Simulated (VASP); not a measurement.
# InP (F-43m) in VASP: vibrations by perturbation theory with RPBE

Aim: the vibrations by perturbation theory of InP with RPBE.

Everything below comes from runs of VASP 6.6.1. Logs are shortened: lines on timing, memory, paths and dates and some standing lists are left out, and cuts for length are marked.

### Step 1. The cell of the first run

The structure is cubic, space group F-43m (No. 216). Conventional cell: a = 6.018 Å, b = 6.018 Å, c = 6.018 Å, α = 90.00°, β = 90.00°, γ = 90.00°. In (site symmetry -43m) has 4 P at 2.61 Å within 3.4 Å. Within 3.4 Å of P (site symmetry -43m) lie 4 In at 2.61 Å.

### Step 2. Vibrations by perturbation theory, RPBE

INCAR

```
ALGO = Normal
EDIFF = 1E-8
ENCUT = 500
GGA = RP
GGA_COMPAT = F
IBRION = 8
ISIF = 2
ISMEAR = 0
LASPH = T
LCHARG = F
LEPSILON = T
LREAL = F
LWAVE = F
NELM = 120
NSW = 1
PREC = Accurate
SIGMA = 0.01
```

KPOINTS

```
k-points
0
Gamma
  8 8 8
```

POSCAR

```
InP
1.0
    0.0000000000      3.0087820579      3.0087820579
    3.0087820579      0.0000000000      3.0087820579
    3.0087820579      3.0087820579      0.0000000000
In P
1 1
Direct
    0.0000000000      0.0000000000      0.0000000000
    0.7500000000      0.7500000000      0.7500000000
```

Potentials or basis: VASP PAW PBE potentials, release 64 (In_d, P).

Command:

```bash
$ cat potpaw_PBE.64/In_d/POTCAR potpaw_PBE.64/P/POTCAR > POTCAR
$ mpirun -np 1 vasp_std > vasp.out
```

OUTCAR:

```text
EDIFF = 1E-8
   ENCUT = 500
   GGA = RP
   IBRION = 8
   ISIF = 2
   ISMEAR = 0
   LASPH = T
   LEPSILON = T
   LREAL = F
   NELM = 120
   NSW = 1
   PREC = Accurate

 ion  position               nearest neighbor table
   1  0.000  0.000  0.000-   2 2.61   2 2.61   2 2.61   2 2.61
   2  0.750  0.750  0.750-   1 2.61   1 2.61   1 2.61   1 2.61

  LATTYP: Found a face centered cubic cell.
 ALAT       =     6.0175641158

  Lattice vectors:

 A1 = (   0.0000000000,   3.0087820579,   3.0087820579)
 A2 = (   3.0087820579,   0.0000000000,   3.0087820579)
 A3 = (   3.0087820579,   3.0087820579,   0.0000000000)

Analysis of symmetry for initial positions (statically):
=====================================================================
 Subroutine PRICEL returns:
 Original cell was already a primitive cell.

 Routine SETGRP: Setting up the symmetry group for a
 face centered cubic supercell.

 Subroutine GETGRP returns: Found 24 space group operations
 (whereof 24 operations were pure point group operations)
 out of a pool of 48 trial point group operations.

The static configuration has the point symmetry T_d .

Analysis of symmetry for dynamics (positions and initial velocities):
=====================================================================
 Subroutine PRICEL returns:
 Original cell was already a primitive cell.

 Routine SETGRP: Setting up the symmetry group for a
 face centered cubic supercell.

 Subroutine GETGRP returns: Found 24 space group operations
 (whereof 24 operations were pure point group operations)
 out of a pool of 48 trial point group operations.

The dynamic configuration has the point symmetry T_d .

 Subroutine INISYM returns: Found 24 space group operations
 (whereof 24 operations are pure point group operations),
 and found     1 'primitive' translations

----------------------------------------------------------------------------------------

                                     Primitive cell

  volume of cell :      54.4756

  direct lattice vectors                    reciprocal lattice vectors
     0.000000000  3.008782058  3.008782058    -0.166180199  0.166180199  0.166180199
     3.008782058  0.000000000  3.008782058     0.166180199 -0.166180199  0.166180199
     3.008782058  3.008782058  0.000000000     0.166180199  0.166180199 -0.166180199

  length of vectors
     4.255060393  4.255060393  4.255060393     0.287832547  0.287832547  0.287832547

  position of ions in fractional coordinates (direct lattice)
     0.000000000  0.000000000  0.000000000
     0.750000000  0.750000000  0.750000000

  ion indices of the primitive-cell ions
   primitive index   ion index
                 1           1
                 2           2

----------------------------------------------------------------------------------------

 KPOINTS: k-points

Automatic generation of k-mesh.
 Grid dimensions read from file:
 generate k-points for:    8    8    8

 Generating k-lattice:

[... 531 lines left out ...]
 ------------------------------------------------------

 Free energy of the ion-electron system (eV)
  ---------------------------------------------------
  ---------------------------------------------------
  free energy    TOTEN  =        -4.36394223 eV

  energy without entropy =       -4.36394223

------------------------ aborting loop because EDIFF is reached ----------------------------------------

--------------------------------------- Ionic step        2  -------------------------------------------

------------------------ aborting loop because EDIFF is reached ----------------------------------------

--------------------------------------- Ionic step        3  -------------------------------------------

------------------------ aborting loop because EDIFF is reached ----------------------------------------

 PIEZOELECTRIC TENSOR FIELD DIRECTION 3  (e Angst)
 -----------------------------------------------------------------------------
    -0.00084  3.51093  0.00000           (  0.00000  0.02721  0.00000)
     3.51093 -0.00084  0.00000           (  0.02721  0.00000  0.00000)
     0.00000  0.00000 -0.00058           (  0.00000  0.00000 -0.00000)

 PIEZOELECTRIC TENSOR FIELD DIRECTION 3  (C/m^2)
 -----------------------------------------------------------------------------
    -0.00025  1.03260  0.00000
     1.03260 -0.00025  0.00000
     0.00000  0.00000 -0.00017

--------------------------------------- Ionic step        4  -------------------------------------------

------------------------ aborting loop because EDIFF is reached ----------------------------------------

[... ionic steps 5 to 6 ...]

--------------------------------------- Ionic step        7  -------------------------------------------

 Free energy of the ion-electron system (eV)
  ---------------------------------------------------
  ---------------------------------------------------
  free energy    TOTEN  =        -0.04906318 eV

  energy without entropy =       -0.04906318

------------------------ aborting loop because EDIFF is reached ----------------------------------------

 INTERNAL STRAIN TENSOR  FOR ION    2  DIRECTION 1   (eV/Angst):
 -----------------------------------------------------------------------------
    -0.00877  0.00000  0.00000
     0.00000  0.00630  5.77710
     0.00000  5.77710  0.00630

 MACROSCOPIC STATIC DIELECTRIC TENSOR (including local field effects in DFT)
 ------------------------------------------------------
          28.439629    -0.000000    -0.000000
          -0.000000    28.439629    -0.000000
          -0.000000     0.000000    28.439629
 ------------------------------------------------------

 PIEZOELECTRIC TENSOR (including local field effects)  for field in x, y, z        (e  Angst)
          XX          YY          ZZ          XY          YZ          ZX
  --------------------------------------------------------------------------------
  x     0.00000    -0.00000    -0.00000     0.00000     3.51935     0.00000
  y    -0.00000     0.00000    -0.00000     0.00000     0.00000     3.51935
  z     0.00000    -0.00000     0.00000     3.51935     0.00000     0.00000

 PIEZOELECTRIC TENSOR (including local field effects)  for field in x, y, z        (C/m^2)
          XX          YY          ZZ          XY          YZ          ZX
  --------------------------------------------------------------------------------
  x     0.00000    -0.00000    -0.00000     0.00000     1.03507     0.00000
  y    -0.00000     0.00000    -0.00000     0.00000     0.00000     1.03507
  z     0.00000    -0.00000     0.00000     1.03507     0.00000     0.00000

 BORN EFFECTIVE CHARGES (including local field effects) (in |e|, cummulative output)
 ---------------------------------------------------------------------------------
 ion    1
    1     2.85854     0.00000     0.00000
    2     0.00000     2.85854     0.00000
    3    -0.00000     0.00000     2.85854
 ion    2
    1    -2.85854     0.00000     0.00000
    2    -0.00000    -2.85854    -0.00000
    3     0.00000    -0.00000    -2.85854

 INTERNAL STRAIN TENSOR FOR ION    2 for displacements in x,y,z  (eV/Angst):
          X           Y           Z          XY          YZ          ZX
  --------------------------------------------------------------------------------
  x    -0.00000     0.00000     0.00000     0.00000     5.77710     0.00000
  y     0.00000    -0.00000     0.00000     0.00000     0.00000     5.77710
  z     0.00000     0.00000    -0.00000     5.77710     0.00000     0.00000

 SECOND DERIVATIVES (NOT SYMMETRIZED)
 ------------------------------------
               1X          1Y          1Z          2X          2Y          2Z
  1X    -6.704882    0.000000    0.000000    6.704882    0.000000    0.000000
  1Y     0.000000   -6.704882    0.000000    0.000000    6.704882    0.000000
  1Z     0.000000    0.000000   -6.704882    0.000000    0.000000    6.704882
  2X     6.752888    0.000000    0.000000   -6.752888    0.000000    0.000000
  2Y     0.000000    6.752888    0.000000    0.000000   -6.752888    0.000000
  2Z     0.000000    0.000000    6.752888    0.000000    0.000000   -6.752888

 Eigenvectors and eigenvalues of the dynamical matrix
 ----------------------------------------------------

   1 f  =    8.219212 THz    51.642830 2PiTHz  274.163391 cm-1    33.991913 meV
             X         Y         Z           dx          dy          dz
      0.000000  0.000000  0.000000    -0.459631   -0.000000   -0.000000
      4.513173  4.513173  4.513173     0.888110   -0.000000   -0.000000
[... 21 lines left out ...]
   6 f/i=    0.011968 THz     0.075198 2PiTHz    0.399216 cm-1     0.049497 meV
             X         Y         Z           dx          dy          dz
      0.000000  0.000000  0.000000     0.221686   -0.710599    0.484400
      4.513173  4.513173  4.513173     0.114731   -0.367762    0.250696

--------------------------------------------------------------------------------------------------------

 MACROSCOPIC STATIC DIELECTRIC TENSOR IONIC CONTRIBUTION
 ------------------------------------------------------
           4.033716    -0.000000    -0.000000
           0.000000     4.033716    -0.000000
          -0.000000    -0.000000     4.033716
 ------------------------------------------------------

 ELASTIC MODULI CONTR FROM IONIC RELAXATION (kBar)
 Direction    XX          YY          ZZ          XY          YZ          ZX
 --------------------------------------------------------------------------------
 XX          -0.0000     -0.0000     -0.0000      0.0000      0.0000     -0.0000
 YY          -0.0000     -0.0000     -0.0000      0.0000      0.0000      0.0000
 ZZ          -0.0000     -0.0000     -0.0000      0.0000      0.0000     -0.0000
 XY           0.0000      0.0000      0.0000   -143.1890      0.0000      0.0000
 YZ           0.0000      0.0000      0.0000      0.0000   -143.1890     -0.0000
 ZX          -0.0000      0.0000     -0.0000      0.0000      0.0000   -143.1890
 --------------------------------------------------------------------------------

 PIEZOELECTRIC TENSOR IONIC CONTR  for field in x, y, z        (C/m^2)
          XX          YY          ZZ          XY          YZ          ZX
  --------------------------------------------------------------------------------
  x     0.00000     0.00000     0.00000     0.00000    -0.71512    -0.00000
  y    -0.00000     0.00000    -0.00000     0.00000     0.00000    -0.71512
  z     0.00000     0.00000     0.00000    -0.71512     0.00000     0.00000
```

Wall time 12 min (1 thread of Intel Xeon 8481C, shared host); peak memory 0.32 GiB.

Results:

| Property | Result |
| --- | --- |
| Electronic dielectric tensor (diagonal) | 28.44 |
| Born charges (mean of the diagonal) | In +2.86; P -2.86 e |
| Highest phonon frequency at Γ, LO-TO splitting left out | 274 cm⁻¹ |

Phonon frequencies in cm⁻¹ (negative: imaginary):
```tsv
q point	frequencies
(0.000, 0.000, 0.000)	0 0 0 274 274 274
```

Electronic dielectric tensor:
```
28.44  0.00  0.00
 0.00 28.44  0.00
 0.00  0.00 28.44
```

Born effective charge tensors (e):
atom 1, In
```
2.86 0.00 0.00
0.00 2.86 0.00
0.00 0.00 2.86
```
atom 2, P
```
-2.86  0.00  0.00
 0.00 -2.86  0.00
 0.00  0.00 -2.86
```

Caveat: spin-orbit coupling is left out, which moves the levels of the heavy elements.
